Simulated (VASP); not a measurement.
Wanted: the native input for a VASP 6.6.1 run.

```
Task                   : single point
Functional             : r2SCAN
Potentials or basis    : VASP PAW PBE potentials, release 64 (Cs_sv, H)
Cutoff                 : 550 eV
k mesh                 : 6 × 6 × 6
Occupations            : gaussian, width 0.01 eV
Spin                   : no spin polarisation
Dipole correction      : no
Further INCAR settings : ALGO = Normal; EDIFF = 1e-06; NBANDS = 12
```

Crystal: CsH.

```
CELL_PARAMETERS angstrom
3.85659 0.00000 0.00000
0.00000 3.85659 0.00000
0.00000 0.00000 3.81612
ATOMIC_POSITIONS crystal
Cs 0.00000 0.00000 0.00000
H 0.50000 0.50000 0.50000
```

This cell differs from its parent crystal: film at in-plane strain +0.01.

One way to write it, as run:

POSCAR

```
CsH
1.0
    3.8565926254      0.0000000000      0.0000000000
    0.0000000000      3.8565926254      0.0000000000
    0.0000000000      0.0000000000      3.8161210011
Cs H
1 1
Direct
    0.0000000000      0.0000000000      0.0000000000
    0.5000000000      0.5000000000      0.5000000000
```

INCAR.step1

```
SYSTEM = CsH
PREC = Accurate
ENCUT = 550
ISMEAR = 0
SIGMA = 0.01
LREAL = .False.
LASPH = .True.
NELM = 120
NBANDS = 12
GGA = PE
ALGO = Normal
EDIFF = 1E-5
LWAVE = .True.
LCHARG = .False.
GGA_COMPAT = .False.
```

INCAR.step2

```
SYSTEM = CsH
PREC = Accurate
ENCUT = 550
EDIFF = 1E-6
ISMEAR = 0
SIGMA = 0.01
LREAL = .False.
LASPH = .True.
NELM = 120
ALGO = Normal
ISIF = 2
LWAVE = .False.
LCHARG = .False.
METAGGA = R2SCAN
LMIXTAU = .True.
NBANDS = 12
ISTART = 1
GGA_COMPAT = .False.
```

KPOINTS

```
Automatic mesh
0
Gamma
  6 6 6
  0 0 0
```

Potentials or basis: VASP PAW PBE potentials, release 64 (Cs_sv, H).

Run with:

```console
$ cat potpaw_PBE.64/Cs_sv/POTCAR potpaw_PBE.64/H/POTCAR > POTCAR
$ cp INCAR.step1 INCAR
$ mpirun -np 1 vasp_std > vasp.out
$ cp INCAR.step2 INCAR
$ mpirun -np 1 vasp_std > vasp.out
```

It gave:

| Quantity | Value |
| --- | --- |
| Pressure | -0.2 GPa |
| Band gap on the k mesh | 3.13 eV |

Caveat: the cell differs from its parent crystal (film at in-plane strain +0.01); the PAW data sets were made with another functional, which shifts forces and pressure a little; spin-orbit coupling is left out, which moves the levels of the heavy elements.

Wall time 120 s on 1 thread of Intel(R) Xeon(R) Processor (Emerald Rapids), on a shared host, peak memory 0.18 GiB.
